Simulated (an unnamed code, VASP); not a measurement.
# Two plane-wave programs on TlSi2

```
Tl Si
1.0
     0.00000    3.33714    3.33714
     3.33714    0.00000    3.33714
     3.33714    3.33714    0.00000
Tl Si
1 2
Direct
  0.00000 0.00000 0.00000
  0.25000 0.25000 0.25000
  0.75000 0.75000 0.75000
```

Alike in both runs: functional PBE; k mesh 12 × 12 × 12; occupations gaussian, width 0.1 eV; no spin polarisation.

The unnamed code relaxed the structure, and its values are those at the end. VASP's run is a single point on that final structure, the one shown.

|  | VASP | unnamed code |
| --- | --- | --- |
| version | VASP 6.6.1 | unnamed code |
| potentials or method | VASP PAW PBE potentials, release 64 (Tl_d, Si) | scalar-relativistic, plane waves, PAW |
| plane-wave cutoff (eV) | 520 | 420 |
| valence electrons in the cell | 21 | 21 |

```tsv
	VASP	unnamed code	unnamed code less VASP
gap on the k mesh at the Fermi level (eV)	none	none	-
pressure (GPa)	-0.1	0.0	+0.03
```

A gap of «none» marks a metal or a gap that the smearing closes. The functional is the same, so the differences come from potentials, cutoffs and numerics.

Neither program's run includes spin-orbit coupling.

How long it took:

|  | unnamed code | VASP |
| --- | --- | --- |
| wall time | 19 s | not given |
| run on | 1 thread | 1 core |
| processor | Arm Neoverse V1 | Intel Xeon 8259CL |
| launch command | `dft run input.yaml --threads 1 --pin off --max-ram 2560MiB --backend cpu --events-out ev --progress --plain --runs-dir out` | `mpirun -np 1 vasp_std > vasp.out` |

Each time is that of a single run on a shared host, so it is rough. The unnamed code's time covers its whole relaxation, of 3 steps. The unnamed code was a development build. These times show the scale of the cost.
